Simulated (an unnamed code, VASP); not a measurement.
# Two plane-wave programs on Ru

```
Ru
1.0
     0.00000    1.92239    1.92239
     1.92239    0.00000    1.92239
     1.92239    1.92239    0.00000
Ru
1
Cartesian
  0.0000 0.0000 0.0000
```

Alike in both runs: task single point; functional LDA; k mesh 16 × 16 × 16; occupations fermi-dirac, width 0.1 eV; no spin polarisation.

|  | VASP | unnamed code |
| --- | --- | --- |
| version | VASP 6.6.1 | unnamed code |
| potentials or method | VASP PAW LDA potentials, release 64 (Ru_pv), cutoff 520 eV | plane waves (420 eV) with PAW, scalar-relativistic |
| valence electrons in the cell | 14 | 16 |

```tsv
	VASP	unnamed code	unnamed code less VASP
pressure (GPa)	-22.3	-23.0	-0.69
```

LDA's correlation is that of Perdew and Zunger in VASP and of Perdew and Wang (1992) in the unnamed code. VASP's potentials hold 14 valence electrons a cell and the unnamed code's 16, so a difference there can come from the potentials and not from the codes.

Run times:

|  | VASP | unnamed code |
| --- | --- | --- |
| wall time | not given | 0.79 s |
| run on | 1 core | 2 threads |
| processor | Intel Xeon 6975P-C (Granite Rapids) | Arm Neoverse V2 |
| launch command | `mpirun -np 1 vasp_std > vasp.out` | not recorded |

Each time is that of a single run on a host shared with other jobs, which can slow it. A time includes anything else that the run computed. The unnamed code was a development build.
